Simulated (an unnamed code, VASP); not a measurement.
## One calculation of VRuO3, two programs

The input INCAR:

```
ALGO = Normal
EDIFF = 1E-6
ENCUT = 520
GGA = PE
ISIF = 2
ISMEAR = 1
ISPIN = 2
LASPH = T
LCHARG = F
LDAU = T
LDAUJ = 0 0 0
LDAUL = -1 2 -1
LDAUPRINT = 1
LDAUTYPE = 2
LDAUU = 0 6.47 0
LMAXMIX = 4
LORBIT = 11
LREAL = F
LWAVE = F
MAGMOM = 0 0 0 0 0 0 2 2 2 -2
NBANDS = 60
NELM = 150
PREC = Accurate
SIGMA = 0.0194
```

KPOINTS

```
k-points
0
Gamma
  5 5 5
```

Contents of POSCAR:

```
VRuO3
1.0
    2.4743382700      4.2856776000      0.0000000000
   -2.4743382700      4.2856776000      0.0000000000
   -2.4743382700      1.4285562100      4.1725909100
O V Ru
6 2 2
Direct
    0.6650000000      0.0850000000      0.7500000000
    0.2500000000      0.9150000000      0.7500000000
    0.8350000000      0.5000000000      0.7500000000
    0.7500000000      0.0850000000      0.2500000000
    0.3350000000      0.9150000000      0.2500000000
    0.1650000000      0.5000000000      0.2500000000
    0.0000000000      0.0000000000      0.0000000000
    0.5000000000      0.0000000000      0.5000000000
    0.2500000000      0.5000000000      0.7500000000
    0.7500000000      0.5000000000      0.2500000000
```

Input for the unnamed code:

```yaml
crystal:
  lattice:
    - [2.47433827, 4.2856776, 0.0]
    - [-2.47433827, 4.2856776, 0.0]
    - [-2.47433827, 1.42855621, 4.17259091]
  atoms:
    - { symbol: O, position: [0.665, 0.085, 0.75], spin: 0.0 }
    - { symbol: O, position: [0.25, 0.915, 0.75], spin: 0.0 }
    - { symbol: O, position: [0.835, 0.5, 0.75], spin: 0.0 }
    - { symbol: O, position: [0.75, 0.085, 0.25], spin: 0.0 }
    - { symbol: O, position: [0.335, 0.915, 0.25], spin: 0.0 }
    - { symbol: O, position: [0.165, 0.5, 0.25], spin: 0.0 }
    - { symbol: V, position: [0.0, 0.0, 0.0], spin: 2.0 }
    - { symbol: V, position: [0.5, 0.0, 0.5], spin: 2.0 }
    - { symbol: Ru, position: [0.25, 0.5, 0.75], spin: 2.0 }
    - { symbol: Ru, position: [0.75, 0.5, 0.25], spin: -2.0 }
kpoints:
  mp_grid: { grid: [5, 5, 5], shift: [0, 0, 0] }
magnetization:
  spin_polarized: true
scf:
  occupations: { method: methfessel_paxton, width: 0.0194 }
  lower_state_search: "off"
  max_iter: 200
hamiltonian:
  pseudopotentials: { kind: paw }
  xc: pbe
  hubbard:
    projectors: all-electron-ortho-atomic
    sites: [{ species: V, l: d, u_eff: 6.47 }]
basis:
  ecutwfc: 420
  fft_grid_basis: typed
output:
  forces: true
  stress: true
  eigenvalues: true
  bader: true
  populations: true
  elf: true
  write_potential: true
  volumetric_format: npy
  dos:
    e_range: [-12, 8]
    de: 0.05
    projected: { site_lists: { O: [O], Ru: [Ru], V: [V] } }
checkpoint:
  read: saved_state
```

Alike in both runs: task single point; functional PBE; k mesh 5 × 5 × 5; occupations methfessel-paxton of order 1, width 0.0194 eV; collinear spin; Hubbard terms V d U = 6.47 eV.

```csv
,VASP,unnamed code
version,VASP 6.6.1,unnamed code
potentials or method,"VASP PAW PBE potentials, release 64 (O, V_sv, Ru_pv), cutoff 520 eV",PAW plane waves
valence electrons in the cell,90,94
```

The unnamed code gave:

| Property | Result |
| --- | --- |
| rms of the force components (eV/Å) | 0.987 |
| net moment per atom (μB) | 0.05 |
| size of the moment on the site where the two differ most (μB) | 0.73 |

Problem. What did VASP give for the same quantities?

Solution. rms of the force components (eV/Å): 0.322; net moment per atom (μB): 0.00; size of the moment on the site where the two differ most (μB): 2.57.

Site moments also hang on the region over which each program counts them. The programs project onto different local orbitals, so the same U acts differently, and such runs can settle in different states. Atom by atom the forces differ by 0.675 eV/Å (rms over components). VASP's potentials hold 90 valence electrons a cell and the unnamed code's 94, so a difference there can come from the potentials and not from the codes. The unnamed code's warnings: filled band counts differ across k points, stability check not made, structure snapped to symmetry.
